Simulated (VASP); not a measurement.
A run of VASP 6.6.1:

The input INCAR:

```
SYSTEM = Tl
PREC = Accurate
ENCUT = 400
EDIFF = 1E-6
ISMEAR = -1
SIGMA = 0.1
LREAL = .FALSE.
LASPH = .TRUE.
NELM = 120
ALGO = Normal
ISIF = 2
LWAVE = .FALSE.
LCHARG = .FALSE.
GGA = PE
NBANDS = 54
GGA_COMPAT = .FALSE.
```

The input KPOINTS:

```
Automatic mesh
0
G
  2 3 3
  0 0 0
```

The input POSCAR:

```
Tl
1.0
    9.6546690000      0.0031340000     -0.0475170000
    0.0015670000      4.8749340000     -0.0576520000
   -0.0237590000     -0.0576520000      4.9344230000
Tl
7
Direct
    0.5051066722      0.5224408193      0.5164524630
    0.2638242095      1.0025181597      0.5231854488
    0.7588707220      0.9959302210      0.4796606674
    0.2442009164      0.4939506618      0.0242871230
    0.7546201604      0.5004693218      0.0428934332
    0.0032867333      0.0106818842      0.9810202749
    0.5099266220      0.0018917594      0.9644645883
```

Potentials or basis: VASP PAW PBE potentials, release 64 (Tl_d).

The run is started by

```console
$ cat potpaw_PBE.64/Tl_d/POTCAR > POTCAR
$ mpirun -np 1 vasp_std > vasp.out
```

Hardware: 1 thread of Intel Xeon 8481C, with other jobs on the host.

**Question.** How long does it take, and how much memory?

**Answer.** It took 74 s on 1 thread of Intel Xeon 8481C, with other jobs on the host, peak memory 0.26 GiB. Counts: scf iterations 14, k points 10.
